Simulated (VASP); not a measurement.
A run of VASP 6.6.1 is set up as follows.

The input INCAR:

```
SYSTEM = Pt
ALGO = Normal
EDIFF = 1E-6
ENCUT = 500
GGA = PE
GGA_COMPAT = .False.
ISIF = 2
ISMEAR = -1
LASPH = .True.
LCHARG = .False.
LREAL = .False.
LWAVE = .False.
NBANDS = 11
NELM = 120
PREC = Accurate
SIGMA = 0.1
```

KPOINTS

```
k-points
0
Gamma
  16 16 16
  0 0 0
```

POSCAR

```
Pt
1.0
   -1.6434070033      1.6434070033      1.6434070033
    1.6434070033     -1.6434070033      1.6434070033
    1.6434070033      1.6434070033     -1.6434070033
Pt
1
Direct
    0.0000000000      0.0000000000      0.0000000000
```

Potentials or basis: VASP PAW PBE potentials, release 64 (Pt).

Command:

```sh
$ cat potpaw_PBE.64/Pt/POTCAR > POTCAR
$ mpirun -np 1 vasp_std > vasp.out
```

Task: Predict the band gap on the k mesh.

Result: Zero (bands 5 and 6 overlap by 1.74 eV).

Task: What does it give for the pressure?

Result: -19.9 GPa.

Caveat: the cell stands under tension; spin-orbit coupling is left out, which moves the levels of the heavy elements.

The PBE single point behind this took 21 s on one MPI rank of Intel Xeon 8481C. The host was shared, so the time is rough.
